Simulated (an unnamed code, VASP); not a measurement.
**One calculation of Se, two programs**

```
Se
1.0
     2.91312    0.00000    0.00000
    -0.97104    2.74652    0.00000
    -0.97104   -1.37326    2.37855
Se
1
Direct
  0.00000 0.00000 0.00000
```

Alike in both runs: functional revPBE; dispersion D3(BJ); k mesh 19 × 19 × 19; occupations methfessel-paxton of order 1, width 0.05 eV; no spin polarisation.

The unnamed code relaxed the structure, and its values are those at the end. VASP's run is a single point on that final structure, the one shown.

|  | VASP | unnamed code |
| --- | --- | --- |
| version | VASP 6.6.1 | unnamed code |
| potentials or method | VASP PAW PBE potentials, release 64 (Se), cutoff 500 eV | plane waves, PAW |
| valence electrons in the cell | 6 | 16 |

|  | VASP | unnamed code | unnamed code less VASP |
| --- | --- | --- | --- |
| pressure (GPa) | 0.0 | 0.0 | +0.02 |

VASP's potentials were made for PBE, not for revPBE. VASP's potentials hold 6 valence electrons a cell and the unnamed code's 16, so a difference there can come from the potentials and not from the codes.
